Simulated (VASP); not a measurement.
# GaN in VASP: notebook, part 2 of 2

VASP 6.6.1. Earlier steps stand in the parts before.

**3. Single point, PBE+D3(BJ)**

The input, INCAR:

```
SYSTEM = GaN
PREC = Accurate
ENCUT = 520
EDIFF = 1E-6
ISMEAR = 0
SIGMA = 0.05
LREAL = .FALSE.
LASPH = .TRUE.
NELM = 120
ALGO = Normal
ISIF = 2
LWAVE = .FALSE.
LCHARG = .TRUE.
LDIPOL = .TRUE.
IDIPOL = 3
DIPOL = 0.5 0.5 0.380
GGA = PE
IVDW = 12
LELF = .TRUE.
LVHAR = .TRUE.
LVACPOTAV = .TRUE.
NBANDS = 26
GGA_COMPAT = .FALSE.
NELMDL = -8
```

The input, KPOINTS:

```
Automatic mesh
0
G
  9 9 1
  0 0 0
```

The input, POSCAR:

```
GaN
1.0
    3.2066588447      0.0000000000      0.0000000000
   -1.6033294223      2.7770480208      0.0000000000
    0.0000000000      0.0000000000     17.5000000000
Ga N
2 2
Direct
    0.3333333333      0.6666666667      0.2571428571
    0.3333333333      0.6666666667      0.5028571429
    0.6666666667      0.3333333333      0.2571428571
    0.6666666667      0.3333333333      0.5028571429
```

Potentials or basis: VASP PAW PBE potentials, release 64 (Ga_d, N).

Started as:

```
$ cat potpaw_PBE.64/Ga_d/POTCAR potpaw_PBE.64/N/POTCAR > POTCAR
$ mpirun -np 1 vasp_std > vasp.out
```

OUTCAR:

```text
SYSTEM = GaN
   PREC = Accurate
   ENCUT = 520
   EDIFF = 1E-6
   ISMEAR = 0
   LREAL = .FALSE.
   LASPH = .TRUE.
   NELM = 120
   ISIF = 2
   GGA = PE
   IVDW = 12
   NELMDL = -8
 IVDW          = 12

 ion  position               nearest neighbor table
   1  0.333  0.667  0.257-   3 1.85   3 1.85   3 1.85
   2  0.333  0.667  0.503-   4 1.85   4 1.85   4 1.85
   3  0.667  0.333  0.257-   1 1.85   1 1.85   1 1.85
   4  0.667  0.333  0.503-   2 1.85   2 1.85   2 1.85

  LATTYP: Found a hexagonal cell.
 ALAT       =     3.2066588447
 C/A-ratio  =     5.4573937695

  Lattice vectors:

 A1 = (   3.2066588447,   0.0000000000,   0.0000000000)
 A2 = (  -1.6033294223,   2.7770480208,   0.0000000000)
 A3 = (   0.0000000000,   0.0000000000,  17.5000000000)

Analysis of symmetry for initial positions (statically):
=====================================================================
 Subroutine PRICEL returns:
 Original cell was already a primitive cell.

 Routine SETGRP: Setting up the symmetry group for a
 hexagonal supercell.

 Subroutine GETGRP returns: Found 12 space group operations
 (whereof  6 operations were pure point group operations)
[... 163 lines left out ...]

 val. band max:       -2.2064312069   @ k =   0.3333   0.3333   0.0000
 cond. band min:      -0.4091095635   @ k =   0.0000   0.0000   0.0000
 fundamental gap:      1.7973216434
 Fermi energy:        -1.9536798142

 k-point     1 :       0.0000    0.0000    0.0000
  band No.  band energies     occupation
      1     -17.5839      2.00000
      2     -17.5733      2.00000
      3     -15.6543      2.00000
      4     -15.6543      2.00000
      5     -15.6541      2.00000
      6     -15.6541      2.00000
[... 337 lines left out ...]
     25       6.9506      0.00000
     26       7.7257      0.00000

------------------------ aborting loop because EDIFF is reached ----------------------------------------

 Edisp (eV)   -0.45766

 E8    (eV) :    -0.1887

  FORCE on cell =-STRESS in cart. coord.  units (eV):
  Direction    XX          YY          ZZ          XY          YZ          ZX
  --------------------------------------------------------------------------------------
  -------------------------------------------------------------------------------------
  Total      -0.24409    -0.24409    -0.20861    -0.00000     0.00000     0.00000
  in kB      -2.50947    -2.50947    -2.14471    -0.00000     0.00000     0.00000
  external pressure =       -2.39 kB  Pullay stress =        0.00 kB

 VOLUME and BASIS-vectors are now :
 -----------------------------------------------------------------------------
  energy-cutoff  :      520.00
  volume of cell :      155.84
      direct lattice vectors                 reciprocal lattice vectors
     3.206658845  0.000000000  0.000000000     0.311851073  0.180047301  0.000000000
    -1.603329422  2.777048021  0.000000000     0.000000000  0.360094601  0.000000000
     0.000000000  0.000000000 17.500000000     0.000000000  0.000000000  0.057142857

 POSITION                                       TOTAL-FORCE (eV/Angst)
 -----------------------------------------------------------------------------------
     -0.00000      1.85137      4.50000         0.000000     -0.000000      0.046073
     -0.00000      1.85137      8.80000         0.000000     -0.000000     -0.046073
      1.60333      0.92568      4.50000         0.000000     -0.000000     -0.004552
      1.60333      0.92568      8.80000        -0.000000      0.000000      0.004552
 -----------------------------------------------------------------------------------
    total drift:                                0.000012     -0.000007      0.000087

  FREE ENERGIE OF THE ION-ELECTRON SYSTEM (eV)
  ---------------------------------------------------
  free  energy   TOTEN  =       -23.3618094767 eV

  energy  without entropy=      -23.3618094767  energy(sigma->0) =      -23.36180948

 vacuum level on the upper side and lower side of the slab         3.003         3.003
```

OSZICAR:

```text
N       E                     dE             d eps       ncg     rms          rms(c)
DAV:   1     0.309470391503E+03    0.30947E+03   -0.17289E+04   634   0.162E+03
DAV:   2     0.276227513325E+02   -0.28185E+03   -0.26453E+03   732   0.413E+02
DAV:   3    -0.251829991347E+02   -0.52806E+02   -0.52033E+02   782   0.151E+02
[... 15 lines left out ...]
DAV:  19    -0.229039936991E+02   -0.41082E-03   -0.66007E-05   682   0.663E-02    0.133E-02
DAV:  20    -0.229041137537E+02   -0.12005E-03   -0.21821E-05   774   0.299E-02    0.475E-03
DAV:  21    -0.229041380121E+02   -0.24258E-04   -0.25360E-06   544   0.257E-02    0.179E-03
DAV:  22    -0.229041499207E+02   -0.11909E-04   -0.26239E-06   564   0.902E-03    0.157E-03
DAV:  23    -0.229041500546E+02   -0.13389E-06   -0.33076E-07   528   0.693E-03
   1 F= -.23361809E+02 E0= -.23361809E+02  d E =-.556263E-14
```

stdout:

```text
POSCAR found type information on POSCAR GaN
 POSCAR found :  2 types and       4 ions
 scaLAPACK will be used
 LDA part: xc-table for (Slater+PW92), standard interpolation
 POSCAR, INCAR and KPOINTS ok, starting setup
 FFT: planning ... GRIDC
 FFT: planning ... GRID_SOFT
 FFT: planning ... GRID
 WAVECAR not read
 entering main loop
 -----------------------------------------------------------------------------
|                                                                             |
|           W    W    AA    RRRRR   N    N  II  N    N   GGGG   !!!           |
|           W    W   A  A   R    R  NN   N  II  NN   N  G    G  !!!           |
|           W    W  A    A  R    R  N N  N  II  N N  N  G       !!!           |
|           W WW W  AAAAAA  RRRRR   N  N N  II  N  N N  G  GGG   !            |
|           WW  WW  A    A  R   R   N   NN  II  N   NN  G    G                |
|           W    W  A    A  R    R  N    N  II  N    N   GGGG   !!!           |
|                                                                             |
|     Did not find any points to average over, which means that no vacuum     |
|     field-free region was found. Please increase the size of  your cell     |
|     in the dimension of the dipole correction to obtain accurate            |
|     workfunction values.                                                    |
|                                                                             |
 -----------------------------------------------------------------------------
```

Wall time 77 s (1 thread of Intel Xeon 8481C, shared host); peak memory 0.27 GiB.

What came out:

| Quantity | Value |
| --- | --- |
| Free energy | -23.3618 eV |
| Largest force | 0.046 eV/Å |
| Band gap on the k mesh | 1.80 eV (least direct gap 2.18 eV) |
| Dispersion energy per atom | -0.114 eV |

Forces on the atoms (eV/Å):
```
Ga   0.000  0.000  0.046
Ga   0.000  0.000 -0.046
N    0.000  0.000 -0.005
N    0.000  0.000  0.005
```
